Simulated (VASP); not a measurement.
Input of a VASP 6.6.1 run:

The input POSCAR:

```
TiAl3
1.0
   -1.9309322830      1.9309322830      4.3243129928
    1.9309322830     -1.9309322830      4.3243129928
    1.9309322830      1.9309322830     -4.3243129928
Ti Al
1 3
Direct
    0.0000000000      0.0000000000      0.0000000000
    0.5000000000      0.5000000000      0.0000000000
    0.7500000000      0.2500000000      0.5000000000
    0.2500000000      0.7500000000      0.5000000000
```

The input INCAR.step1:

```
SYSTEM = TiAl3
ALGO = Normal
EDIFF = 1E-5
EDIFFG = -0.005
ENCUT = 550
GGA = PE
GGA_COMPAT = .FALSE.
IBRION = 2
ISIF = 3
ISMEAR = 0
KPAR = 4
LASPH = .TRUE.
LCHARG = .FALSE.
LREAL = .FALSE.
LWAVE = .TRUE.
NELM = 120
NELMIN = 4
NSW = 100
PREC = Accurate
SIGMA = 0.1
```

The input INCAR.step2:

```
SYSTEM = TiAl3
ALGO = Normal
EDIFF = 1E-7
EDIFFG = -0.01
ENCUT = 550
GGA_COMPAT = .FALSE.
IBRION = 2
ISIF = 4
ISMEAR = 0
ISTART = 1
KPAR = 4
LASPH = .TRUE.
LCHARG = .FALSE.
LMIXTAU = .TRUE.
LREAL = .FALSE.
LWAVE = .FALSE.
METAGGA = R2SCAN
NELM = 120
NELMIN = 4
NSW = 50
PREC = Accurate
SIGMA = 0.1
```

File KPOINTS:

```
k-points
0
G
  16 16 16
  0 0 0
```

Potentials or basis: VASP PAW PBE potentials, release 64 (Ti_sv, Al).

Command:

```console
$ cat potpaw_PBE.64/Ti_sv/POTCAR potpaw_PBE.64/Al/POTCAR > POTCAR
$ cp INCAR.step1 INCAR
$ mpirun -np 4 vasp_std > vasp.out
$ cp INCAR.step2 INCAR
$ mpirun -np 4 vasp_std > vasp.out
```

Task: What does it give for the band gap on the k mesh?

Result: Zero (an odd number of electrons rules out a gap without spin polarisation).

Final structure:
```yaml
crystal:
  lattice:
    - [-1.93041, 1.93041, 4.32664]
    - [1.93041, -1.93041, 4.32664]
    - [1.93041, 1.93041, -4.32664]
  atoms:
    - { symbol: Ti, position: [0.00000, 0.00000, 0.00000] }
    - { symbol: Al, position: [0.50000, 0.50000, 0.00000] }
    - { symbol: Al, position: [0.75000, 0.25000, 0.50000] }
    - { symbol: Al, position: [0.25000, 0.75000, 0.50000] }
```

Run time: the r2SCAN cell relaxation behind this (4 atoms in its input) took 12 min on 4 MPI ranks of AMD EPYC 9R45 (Zen 5). The host was shared, so the time is rough.
